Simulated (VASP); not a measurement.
Crystal: InP.

```
In P
1.0
     0.00000    2.95381    2.95381
     2.95381    0.00000    2.95381
     2.95381    2.95381    0.00000
In P
1 1
Cartesian
  0.0000 0.0000 0.0000
  1.4769 1.4769 1.4769
```

Base run:

| Item | Value |
| --- | --- |
| Program | VASP 6.6.1 |
| Functional | r2SCAN |
| Potentials or basis | VASP PAW PBE potentials, release 64 (In_d, P) |
| Cutoff | 550 eV |
| k mesh | 6 × 6 × 6 |
| Occupations | fermi-dirac, width 0.05 eV |
| Spin | no spin polarisation |

Its results: band gap on the k mesh 1.03 eV; pressure -0.1 GPa.

The run is repeated on the same cell with these changes: occupations from fermi-dirac, width 0.05 eV to gaussian, width 0.01 eV; dispersion from none to D4. What comes out?

Band gap on the k mesh 1.03 eV; pressure -0.8 GPa.

Caveats: the PAW data sets were made with another functional, which shifts forces and pressure a little; spin-orbit coupling is left out, which moves the levels of the heavy elements.

Wall times with 2 atoms in the input: r2SCAN+D4 single point, 46 s; r2SCAN single point, 83 s. They ran on one MPI rank of Intel Xeon 8481C. The times give a sense of scale, and aren't a controlled comparison. The hosts were shared with other jobs, which can slow a run.
